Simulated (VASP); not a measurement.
Wanted: the native input for a VASP 6.6.1 run.

| Property | Result |
| --- | --- |
| Task | single point |
| Functional | PBE |
| Potentials or basis | VASP PAW PBE potentials, release 64 (Fe) |
| Cutoff | 520 eV |
| k mesh | 21 × 21 × 6 |
| Occupations | gaussian, width 0.1 eV |
| Spin | no spin polarisation |
| Dipole correction | no |
| Further INCAR settings | ALGO = Fast; EDIFF = 1e-06; NBANDS = 24 |

The structure of Fe lies in POSCAR:

```
Fe
1.0
    2.4489735400      0.0000000000      0.0000000000
   -1.2244867700      2.1208732988      0.0000000000
    0.0000000000      0.0000000000      7.8879654934
Fe
4
Direct
    0.0000000000      0.0000000000      0.0000000000
    0.3333333333      0.6666666667      0.2500000000
    0.0000000000      0.0000000000      0.5000000000
    0.6666666667      0.3333333333      0.7500000000
```

This isn't the form of Fe at room conditions, which is bcc.

One way to write it, as run:

INCAR

```
PREC = Accurate ; ENCUT = 520
EDIFF = 1E-6 ; ISMEAR = 0
SIGMA = 0.1 ; LREAL = F
LASPH = T ; NELM = 100
ALGO = Fast ; ISIF = 2
LWAVE = F ; LCHARG = F
GGA = PE ; NBANDS = 24
```

KPOINTS

```
regular mesh
0
Gamma
  21 21 6
```

Potentials or basis: VASP PAW PBE potentials, release 64 (Fe).

The run is started by

```console
$ cat potpaw_PBE.64/Fe/POTCAR > POTCAR
$ mpirun -np 1 vasp_std > vasp.out
```

It gave:

| Property | Result |
| --- | --- |
| Pressure | -0.6 GPa |
| Band gap on the k mesh | zero (bands 16 and 17 overlap by 1.73 eV) |

Caveat: the run has no spin polarisation.

Run time: 2.4 min on 1 thread of Intel(R) Xeon(R) Platinum 8488C (Sapphire Rapids), with other jobs on the host, peak memory 0.25 GiB.
